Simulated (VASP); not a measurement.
The system is Ti3O4.

```
Ti O
1.0
    -2.06591    2.06591    4.08913
     2.06591   -2.06591    4.08913
     2.06591    2.06591   -4.08913
Ti O
3 4
Cartesian
  2.0659 0.0000 2.0446
  0.0000 0.0000 4.0891
  0.0000 2.0659 2.0446
  2.0659 0.0000 0.0000
  0.0000 0.0000 1.9964
  0.0000 2.0659 0.0000
  0.0000 0.0000 6.1818
```

```yaml
Program: VASP 6.6.1
Task: relaxation of cell and atoms
Functional: PBEsol
Potentials_or_basis: VASP PAW PBE potentials, release 64 (Ti_sv, O)
Cutoff: 600 eV
k_mesh: 12 × 12 × 12
Occupations: gaussian, width 0.1 eV
Spin: no spin polarisation
```

At the start: pressure -5.2 GPa; volume 9.97 Å³/atom.

Question: How do energy, volume and symmetry change on relaxing?

Answer: Over 10 steps the energy falls by 3.8 meV/atom and the volume is 9.74 Å³/atom (-2.3 %); space group I4/mmm (No. 139, to 0.1 Å) before and after.

The path:
```tsv
step	energy change (eV)	largest force (eV/Å)	pressure (GPa)	volume (Å³)
1	0.0000	0.0229	-5.19	69.81
2	0.0115	0.3588	6.81	66.59
3	-0.0247	0.1435	-0.04	68.33
4	-0.0247	0.1469	0.05	68.30
5	-0.0260	0.0669	0.08	68.23
6	-0.0263	0.0068	0.11	68.18
7	-0.0264	0.0070	-0.12	68.23
8	-0.0265	0.0030	-0.06	68.22
9	-0.0265	0.0034	0.08	68.18
10	-0.0265	0.0006	0.03	68.20
```

Final structure:
```xyz
7
Lattice="-2.0513 2.0513 4.0521 2.0513 -2.0513 4.0521 2.0513 2.0513 -4.0521" Properties=species:S:1:pos:R:3 pbc="T T T"
Ti    2.0513    0.0000    2.0261
Ti    0.0000    0.0000    4.0521
Ti    0.0000    2.0513    2.0261
O     2.0513    0.0000    0.0000
O     0.0000    0.0000    1.9663
O     0.0000    2.0513    0.0000
O     0.0000    0.0000    6.1379
```

Caveat: the PAW data sets were made with another functional, which shifts forces and pressure a little.

The PBEsol cell relaxation behind this (7 atoms in its input) took 45 min (wall time) on one MPI rank of Intel Xeon 6975P-C (Granite Rapids). Command: `mpirun -np 1 vasp_std > vasp.out`. The host was shared with other jobs, which can slow a run.
